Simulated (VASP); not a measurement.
# ZnO (P6_3mc) in VASP: single point with LDA

Aim: the single point of ZnO with LDA.

Everything below comes from runs of VASP 6.6.1. Logs are shortened: lines on timing, memory, paths and dates and some standing lists are left out, and cuts for length are marked.

**1. The cell of the first run**

Symmetry: P6_3mc, No. 186, hexagonal system. The conventional cell has a = 3.249 Å, b = 3.249 Å, c = 5.204 Å, α = 90.00°, β = 90.00°, γ = 120.00°. Within 2.6 Å of Zn (site symmetry 3m) lie 4 O at 1.97 to 1.99 Å. O (site symmetry 3m) has 4 Zn at 1.97 to 1.99 Å within 2.6 Å.

**2. Single point, LDA**

Contents of INCAR:

```
PREC = Accurate
ENCUT = 600
EDIFF = 1E-6
ISMEAR = 0
SIGMA = 0.05
LREAL = F
LASPH = T
NELM = 120
ALGO = Normal
ISIF = 2
LWAVE = F
LCHARG = F
NBANDS = 26
GGA_COMPAT = F
```

Contents of KPOINTS:

```
Automatic mesh
0
Gamma
  12 12 6
```

Contents of POSCAR:

```
ZnO
1.0
    3.2493987239      0.0000000000      0.0000000000
   -1.6246993619      2.8140618419      0.0000000000
    0.0000000000      0.0000000000      5.2038000000
Zn O
2 2
Direct
    0.3333333333      0.6666666667      0.0000000000
    0.6666666667      0.3333333333      0.5000000000
    0.3333333333      0.6666666667      0.3821000000
    0.6666666667      0.3333333333      0.8821000000
```

Potentials or basis: VASP PAW LDA potentials, release 64 (Zn, O).

Started as:

```sh
$ cat potpaw_LDA.64/Zn/POTCAR potpaw_LDA.64/O/POTCAR > POTCAR
$ mpirun -np 1 vasp_std > vasp.out
```

OUTCAR:

```text
PREC = Accurate
   ENCUT = 600
   EDIFF = 1E-6
   ISMEAR = 0
   LREAL = F
   LASPH = T
   NELM = 120
   ISIF = 2

 ion  position               nearest neighbor table
   1  0.333  0.667  0.000-   4 1.97   4 1.97   4 1.97   3 1.99
   2  0.667  0.333  0.500-   3 1.97   3 1.97   3 1.97   4 1.99
   3  0.333  0.667  0.382-   2 1.97   2 1.97   2 1.97   1 1.99
   4  0.667  0.333  0.882-   1 1.97   1 1.97   1 1.97   2 1.99

  LATTYP: Found a hexagonal cell.
 ALAT       =     3.2493987239
 C/A-ratio  =     1.6014655148

  Lattice vectors:

 A1 = (   3.2493987239,   0.0000000000,   0.0000000000)
 A2 = (  -1.6246993619,   2.8140618419,   0.0000000000)
 A3 = (   0.0000000000,   0.0000000000,   5.2038000000)

Analysis of symmetry for initial positions (statically):
=====================================================================
 Subroutine PRICEL returns:
 Original cell was already a primitive cell.

 Routine SETGRP: Setting up the symmetry group for a
 hexagonal supercell.

 Subroutine GETGRP returns: Found 12 space group operations
 (whereof  6 operations were pure point group operations)
 out of a pool of 24 trial point group operations.

The static configuration has the point symmetry C_3v.
 The point group associated with its full space group is C_6v.

Analysis of symmetry for dynamics (positions and initial velocities):
=====================================================================
 Subroutine PRICEL returns:
 Original cell was already a primitive cell.

 Routine SETGRP: Setting up the symmetry group for a
 hexagonal supercell.

 Subroutine GETGRP returns: Found 12 space group operations
 (whereof  6 operations were pure point group operations)
 out of a pool of 24 trial point group operations.

The dynamic configuration has the point symmetry C_3v.
 The point group associated with its full space group is C_6v.

 Subroutine INISYM returns: Found 12 space group operations
 (whereof  6 operations are pure point group operations),
 and found     1 'primitive' translations

----------------------------------------------------------------------------------------

                                     Primitive cell

  volume of cell :      47.5836

  direct lattice vectors                    reciprocal lattice vectors
     3.249398724  0.000000000  0.000000000     0.307749244  0.177679109  0.000000000
    -1.624699362  2.814061842  0.000000000     0.000000000  0.355358217  0.000000000
     0.000000000  0.000000000  5.203800000     0.000000000  0.000000000  0.192167262

  length of vectors
     3.249398724  3.249398724  5.203800000     0.355358217  0.355358217  0.192167262

  position of ions in fractional coordinates (direct lattice)
     0.333333333  0.666666667  0.000000000
     0.666666667  0.333333333  0.500000000
     0.333333333  0.666666667  0.382100000
     0.666666667  0.333333333  0.882100000

  ion indices of the primitive-cell ions
   primitive index   ion index
                 1           1
                 2           2
                 3           3
                 4           4

----------------------------------------------------------------------------------------

 KPOINTS: Automatic mesh

Automatic generation of k-mesh.
 Grid dimensions read from file:
 generate k-points for:   12   12    6

 Generating k-lattice:

  Cartesian coordinates                     Fractional coordinates (reciprocal lattice)
     0.025645770  0.014806592  0.000000000     0.083333333  0.000000000  0.000000000
     0.000000000  0.029613185  0.000000000     0.000000000  0.083333333  0.000000000
     0.000000000  0.000000000  0.032027877     0.000000000  0.000000000  0.166666667

  Length of vectors
     0.029613185  0.029613185  0.032027877

  Shift w.r.t. Gamma in fractional coordinates (k-lattice)
     0.000000000  0.000000000  0.000000000

 Subroutine IBZKPT returns following result:
 ===========================================

 Found     76 irreducible k-points:

 Following reciprocal coordinates:
            Coordinates               Weight
  0.000000  0.000000  0.000000      1.000000
  0.083333  0.000000  0.000000      6.000000
  0.166667  0.000000  0.000000      6.000000
  0.250000  0.000000  0.000000      6.000000
  0.333333  0.000000  0.000000      6.000000
  0.416667  0.000000  0.000000      6.000000
[... 16 lines left out ...]
  0.250000  0.000000  0.166667     12.000000
  0.333333  0.000000  0.166667     12.000000
 [... further k-points ...]
   k-points           NKPTS =     76   k-points in BZ     NKDIM =     76   number of bands    NBANDS=     26
   number of dos      NEDOS =    301   number of ions     NIONS =      4
   total plane-waves  NPLWV =  32928
   dimension x,y,z NGX =    28 NGY =   28 NGZ =   42
   dimension x,y,z NGXF=    56 NGYF=   56 NGZF=   84
   ions per type =               2   2
   NGX,Y,Z   is equivalent  to a cutoff of  14.33, 14.33, 13.42 a.u.
   NGXF,Y,Z  is equivalent  to a cutoff of  28.65, 28.65, 26.84 a.u.
 SYSTEM =  unknown system
   PREC   = accura    normal or accurate (medium, high low for compatibility)
   ISTART =      0    job   : 0-new  1-cont  2-samecut
   ICHARG =      2    charge: 1-file 2-atom 10-const
   ISPIN  =      1    spin polarized calculation?
   LNONCOLLINEAR =      F non collinear calculations
   LSORBIT =      F    spin-orbit coupling
   LASPH  =      T    aspherical Exc in radial PAW
   ENCUT  =  600.0 eV  44.10 Ry    6.64 a.u.   6.49  6.49 10.39*2*pi/ulx,y,z
   NELM   =    120;   NELMIN=  2; NELMDL= -5     # of ELM steps
   EDIFF  = 0.1E-05   stopping-criterion for ELM
   LREAL  =      F    real-space projection
   EDIFFG = 0.1E-04   stopping-criterion for IOM
   NSW    =      0    number of steps for IOM
   IBRION =     -1    ionic relax: 0-MD 1-quasi-New 2-CG
   NFREE  =      0    steps in history (QN), initial steepest desc. (CG)
   ISIF   =      2    stress and relaxation
   ISYM   =      2    0-nonsym 1-usesym 2-fastsym
   POTIM  = 0.5000    time-step for ionic-motion
   TEBEG  =    0.0;   TEEND  =   0.0 temperature during run
   PSTRESS=    0.0 pullay stress
   NELECT =      36.0000    total number of electrons
   NUPDOWN=      -1.0000    fix difference up-down
   EMIN   =  10.00;   EMAX   =-10.00  energy-range for DOS
   EFERMI =   0.00;   METHOD = LEGACY
   ISMEAR =     0;   SIGMA  =   0.05  broadening in eV -4-tet -1-fermi 0-gaus
   EFERMI_NEDOS =   21; number of points for ismear=-14 and -15
   IALGO  =     38    algorithm
   IMIX   =      4    mixing-type and parameters
     AMIX     =   0.40;   BMIX     =  1.00
     AMIX_MAG =   1.60;   BMIX_MAG =  1.00
  volume/ion in A,a.u.               =      11.90        80.28
  Fermi-wavevector in a.u.,A,eV,Ry     =   1.491729  2.818959 30.276436  2.225255
  Thomas-Fermi vector in A             =   2.604347
   LORBIT       =      0    0 simple, 1 ext, 2 COOP (PROOUT), +10 PAW based schemes
   GGA     = CA    functional components
   LHFCALC =     F    Hartree Fock is set to
   AEXX    =    0.0000 exact exchange contribution
   IVDW    =     0    specifies the selected vdW correction
   LEPSILON=     F    determine dielectric tensor
   LRPA    =     F    only Hartree local field effects (RPA)
 non-spin polarized calculation
 Gauss-broadening in eV      SIGMA  =   0.05
  energy-cutoff  :      600.00
  volume of cell :       47.58
 maximum number of plane-waves:      1617
 NGX is ok and might be reduce to    28

 number of electron      36.0000006 magnetization

 Free energy of the ion-electron system (eV)
  ---------------------------------------------------
  ext. energy  EPLUGINS =         0.00000000
  ---------------------------------------------------
  free energy    TOTEN  =       -21.12695922 eV

  energy without entropy =      -21.12695922  energy(sigma->0) =      -21.12695922

 E-fermi :   1.1024     XC(G=0): -11.4649

 val. band max:        0.8799015748   @ k =   0.0000   0.0000   0.0000
 cond. band min:       1.6237637937   @ k =   0.0000   0.0000   0.0000
 fundamental gap:      0.7438622190
 Fermi energy:         1.1024025103

 k-point     1 :       0.0000    0.0000    0.0000
  band No.  band energies     occupation
      1     -16.9249      2.00000
      2     -16.1499      2.00000
      3      -4.9045      2.00000
      4      -4.9045      2.00000
      5      -4.8188      2.00000
      6      -4.7999      2.00000
[... 18 lines left out ...]
     25      14.7892      0.00000
     26      14.7892      0.00000

 k-point     2 :       0.0833    0.0000    0.0000
  band No.  band energies     occupation
      1     -16.8844      2.00000
      2     -16.1319      2.00000
      3      -4.9497      2.00000
      4      -4.8811      2.00000
      5      -4.7947      2.00000
      6      -4.7544      2.00000
[... 18 lines left out ...]
     25      14.8791      0.00000
     26      14.8893      0.00000

 k-point     3 :       0.1667    0.0000    0.0000
  band No.  band energies     occupation
      1     -16.7703      2.00000
      2     -16.0843      2.00000
      3      -5.0549      2.00000
      4      -4.8193      2.00000
      5      -4.7808      2.00000
      6      -4.7066      2.00000
[... 18 lines left out ...]
     25      14.7495      0.00000
     26      15.0116      0.00000

 k-point     4 :       0.2500    0.0000    0.0000
  band No.  band energies     occupation
      1     -16.6043      2.00000
      2     -16.0242      2.00000
      3      -5.1606      2.00000
      4      -4.8126      2.00000
      5      -4.7428      2.00000
      6      -4.6042      2.00000
[... 18 lines left out ...]
     25      14.0305      0.00000
     26      14.8946      0.00000
[... 496 lines left out ...]
      1     -16.7259      2.00000
      2     -16.1317      2.00000
      3      -5.0837      2.00000
      4      -4.8955      2.00000
      5      -4.8106      2.00000
      6      -4.7375      2.00000
[... 18 lines left out ...]
     25      13.9293      0.00000
     26      14.7928      0.00000

 k-point    23 :       0.2500    0.0000    0.1667
  band No.  band energies     occupation
      1     -16.5657      2.00000
      2     -16.0631      2.00000
      3      -5.1902      2.00000
      4      -4.9184      2.00000
      5      -4.7297      2.00000
      6      -4.6306      2.00000
[... 18 lines left out ...]
     25      14.0301      0.00000
     26      14.7543      0.00000

 k-point    24 :       0.3333    0.0000    0.1667
  band No.  band energies     occupation
      1     -16.3900      2.00000
      2     -16.0038      2.00000
      3      -5.2415      2.00000
      4      -4.9544      2.00000
      5      -4.6605      2.00000
      6      -4.5021      2.00000
[... 18 lines left out ...]
     25      14.1394      0.00000
     26      14.7012      0.00000

 [... further k-points ...]
[... 5 lines left out ...]
  --------------------------------------------------------------------------------------
  -------------------------------------------------------------------------------------
  Total       -1.9177628     -1.9177628     -1.7372357     -0.0000000     -0.0000000      0.0000000
  in kB      -64.5725954    -64.5725954    -58.4941041     -0.0000000     -0.0000000      0.0000000
  external PRESSURE =     -62.5464316 kB  Pullay stress =       0.0000000 kB

 VOLUME and BASIS-vectors are now :
 -----------------------------------------------------------------------------
  energy-cutoff  :      600.00
  volume of cell :       47.58
      direct lattice vectors                 reciprocal lattice vectors
     3.249398724  0.000000000  0.000000000     0.307749244  0.177679109  0.000000000
    -1.624699362  2.814061842  0.000000000     0.000000000  0.355358217  0.000000000
     0.000000000  0.000000000  5.203800000     0.000000000  0.000000000  0.192167262

 POSITION                                       TOTAL-FORCE (eV/Angst)
 -----------------------------------------------------------------------------------
     -0.00000      1.87604      0.00000        -0.000000      0.000000      0.040670
      1.62470      0.93802      2.60190         0.000000      0.000000      0.040670
     -0.00000      1.87604      1.98837         0.000000      0.000000     -0.040670
      1.62470      0.93802      4.59027        -0.000000     -0.000000     -0.040670
 -----------------------------------------------------------------------------------
    total drift:                               -0.000000     -0.000000      0.000006

  FREE ENERGIE OF THE ION-ELECTRON SYSTEM (eV)
  ---------------------------------------------------
  free  energy   TOTEN  =       -21.1269592234 eV

  energy  without entropy=      -21.1269592234  energy(sigma->0) =      -21.12695922
```

Wall time 1.7 min (1 thread of Intel Xeon 8481C, shared host); peak memory 0.22 GiB.

What came out:

```yaml
Free_energy: -21.1270 eV
Pressure: -6.3 GPa
Largest_force: 0.041 eV/Å
Band_gap_on_the_k_mesh: 0.74 eV
```

Forces on the atoms (eV/Å):
```
Zn   0.000  0.000  0.041
Zn   0.000  0.000  0.041
O    0.000  0.000 -0.041
O    0.000  0.000 -0.041
```

Stress tensor (GPa, compression positive):
```
-6.46  0.00  0.00
 0.00 -6.46  0.00
 0.00  0.00 -5.85
```

Levels at points of the mesh, in eV from the valence-band top:
| k point | band 15 | band 16 | band 17 | band 18 | band 19 | band 20 | band 21 | band 22 |
| --- | --- | --- | --- | --- | --- | --- | --- | --- |
| (0.00, 0.00, 0.00) | -0.80 | -0.09 | 0.00 | 0.00 | 0.74 | 5.07 | 8.11 | 12.63 |
| (0.50, 0.00, 0.00) | -2.86 | -2.30 | -1.29 | -0.87 | 5.68 | 6.71 | 7.48 | 8.34 |
| (0.00, 0.00, 0.50) | -0.39 | -0.39 | -0.39 | -0.39 | 3.39 | 3.39 | 9.91 | 9.91 |
| (0.50, 0.00, 0.50) | -1.54 | -1.54 | -1.36 | -1.36 | 5.58 | 5.58 | 8.30 | 8.30 |

Caveat: the cell stands under tension; semilocal functionals underestimate gaps, and a narrow one can read as zero.
